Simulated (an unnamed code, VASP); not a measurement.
**Two plane-wave programs on CaGaC4N4**

```
Ca Ga C N
1.0
     6.33734    0.00000    0.00000
     0.00000    6.33734    0.00000
     0.00000    0.00000    6.33734
Ca Ga C N
1 1 4 4
Direct
  0.50000 0.50000 0.50000
  0.00000 0.00000 0.00000
  0.17950 0.17950 0.17950
  0.17950 0.82050 0.82050
  0.82050 0.17950 0.82050
  0.82050 0.82050 0.17950
  0.28639 0.28639 0.28639
  0.28639 0.71361 0.71361
  0.71361 0.28639 0.71361
  0.71361 0.71361 0.28639
```

Alike in both runs: functional PBE; k mesh 4 × 4 × 4; occupations gaussian, width 0.1 eV; no spin polarisation.

The unnamed code relaxed the structure, and its values are those at the end. VASP's run is a single point on that final structure, the one shown.

```csv
,VASP,unnamed code
version,VASP 6.6.1,unnamed code
potentials or method,"VASP PAW PBE potentials, release 64 (Ca_sv, Ga_d, C, N)","scalar-relativistic, plane waves, PAW"
plane-wave cutoff (eV),520,420
valence electrons in the cell,59,59
```

```tsv
	VASP	unnamed code	unnamed code less VASP
gap on the k mesh at the Fermi level (eV)	none	none	-
pressure (GPa)	0.4	0.1	-0.30
rms of the force components (eV/Å)	0.196	0.002	-0.1935
```

A gap of «none» marks a metal or a gap that the smearing closes. One of these differences is far larger than is usual between the two programs; its cause wasn't traced. The functional is the same, so the differences come from potentials, cutoffs and numerics.

Noted on VASP's run: the standard files for N, O and F lose accuracy on very short bonds.

Time and hardware:

- unnamed code: 29 s of wall time on 1 thread of an Intel Xeon 6975P-C (Granite Rapids), started by `dft run input.yaml --threads 1 --pin off --max-ram 2560MiB --backend cpu --events-out ev --progress --plain --runs-dir out`.

Each run was timed once on a host shared with other jobs, which can slow it. The unnamed code's time covers its whole relaxation, of 6 steps. The unnamed code was a development build.
